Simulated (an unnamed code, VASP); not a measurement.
**PtSe2: VASP beside the unnamed code**

INCAR

```
SYSTEM = PtSe2
  PREC = Accurate
  ENCUT = 520
  EDIFF = 1E-6
  ISMEAR = 0
  SIGMA = 0.01
  LREAL = .False.
  LASPH = .True.
  NELM = 150
  ALGO = Normal
  ISIF = 2
  LWAVE = .False.
  LCHARG = .False.
  LNONCOLLINEAR = .True.
  MAGMOM = 0 0 0 0 0 0 0 0 0
  LORBIT = 11
  LSORBIT = .True.
  GGA_COMPAT = .False.
  LORBMOM = .True.
  LMAXMIX = 4
  LDIPOL = .True.
  IDIPOL = 3
  DIPOL = 0.5 0.5 0.299
  GGA = PE
  NBANDS = 35
```

File KPOINTS:

```
Automatic mesh
0
Gamma
  12 12 1
  0 0 0
```

The input POSCAR:

```
PtSe2
1.0
    3.7027862523      0.0000000000      0.0000000000
   -1.8513931261      3.2067069593      0.0000000000
    0.0000000000      0.0000000000     30.0620632936
Pt Se
1 2
Direct
    0.0000000000      0.0000000000      0.2993806484
    0.3333333333      0.6666666667      0.3432360092
    0.6666666667      0.3333333333      0.2555252876
```

Input for the unnamed code:

```yaml
crystal:
  lattice:
    - [3.7027862523, 0.0, 0.0]
    - [-1.8513931261, 3.2067069593, 0.0]
    - [0.0, 0.0, 30.0620632936]
  atoms:
    - { symbol: Pt, position: [0.0, 0.0, 0.2993806484] }
    - { symbol: Se, position: [0.3333333333, 0.6666666667, 0.3432360092] }
    - { symbol: Se, position: [0.6666666667, 0.3333333333, 0.2555252876] }
  periodic: [true, true, false]
kpoints:
  mp_grid: { grid: [12, 12, 1] }
  band_path:
    path:
      - [0.0, 0.0, 0.0]
      - [0.5, 0.0, 0.0]
      - [0.3333333333, 0.3333333333, 0.0]
      - [-0.083333, 0.041667, 0.0]
      - [0.0, 0.229167, 0.0]
      - [0.2, 0.0, 0.0]
    npoints: 1
hamiltonian:
  xc: pbe
scf:
  occupations: { method: fixed }
  n_extra_bands: 8
magnetization:
  noncollinear: true
  spin_orbit: true
output:
  forces: true
  stress: true
  eigenvalues: true
```

Alike in both runs: task single point; functional PBE; k mesh 12 × 12 × 1; non-collinear spin, spin-orbit coupling.

|  | VASP | unnamed code |
| --- | --- | --- |
| version | VASP 6.6.1 | unnamed code |
| potentials or method | VASP PAW PBE potentials, release 64 (Pt, Se) | plane waves, PAW |
| plane-wave cutoff (eV) | 520 | 420 |
| occupations | gaussian, width 0.01 eV | fixed |
| valence electrons in the cell | 22 | 50 |

```csv
,VASP,unnamed code,unnamed code less VASP
rms of the force components (eV/Å),0.097,0.091,-0.0063
net moment per atom (μB),0.00,0.00,0.000
```

Atom by atom the forces differ by 0.006 eV/Å (rms over components). VASP's potentials hold 22 valence electrons a cell and the unnamed code's 50, so a difference there can come from the potentials and not from the codes.

How long it took:

|  | VASP | unnamed code |
| --- | --- | --- |
| wall time | not given | 33 s |
| run on | 1 core | 4 threads |
| processor | AMD EPYC 9R45 (Zen 5) | Arm Neoverse V1 |
| launch command | `mpirun -np 1 vasp_ncl > vasp.out` | `dft run input.yaml --threads 4 --pin off --max-ram 7372MiB --backend cpu --events-out ev --progress --plain --runs-dir out` |

Each time is that of a single run on a shared host, so it is rough. A run may also have computed things that aren't shown. The unnamed code was a development build. These times show the scale of the cost.
